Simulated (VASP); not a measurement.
Input of a VASP 6.6.1 run:

The input INCAR:

```
SYSTEM = HfN
PREC = Accurate
ENCUT = 600
EDIFF = 1E-6
ISMEAR = 0
SIGMA = 0.05
LREAL = .False.
LASPH = .True.
NELM = 120
ALGO = Normal
ISIF = 2
LWAVE = .False.
LCHARG = .False.
GGA = PS
NBANDS = 14
GGA_COMPAT = .False.
```

The input KPOINTS:

```
regular mesh
0
Gamma
  13 13 13
  0 0 0
```

File POSCAR:

```
HfN
1.0
    0.0000000000      2.2560000000      2.2560000000
    2.2560000000      0.0000000000      2.2560000000
    2.2560000000      2.2560000000      0.0000000000
Hf N
1 1
Direct
    0.0000000000      0.0000000000      0.0000000000
    0.5000000000      0.5000000000      0.5000000000
```

Potentials or basis: VASP PAW PBE potentials, release 64 (Hf_pv, N).

Launch:

```console
$ cat potpaw_PBE.64/Hf_pv/POTCAR potpaw_PBE.64/N/POTCAR > POTCAR
$ mpirun -np 1 vasp_std > vasp.out
```

Question: What does it give for the band gap on the k mesh?

Answer: Zero (an odd number of electrons rules out a gap without spin polarisation).

Question: Estimate the pressure.

Answer: -4.2 GPa.

Caveat: the cell stands under tension; the PAW data sets were made with another functional, which shifts forces and pressure a little; spin-orbit coupling is left out, which moves the levels of the heavy elements; an odd number of electrons without spin polarisation forces a metal; a magnetic or distorted state may lie lower.

Run time: the PBEsol single point behind this (2 atoms in its input) took 61 s of wall time on one MPI rank of Intel Xeon 8259CL. The host was shared with other jobs, which can slow a run.
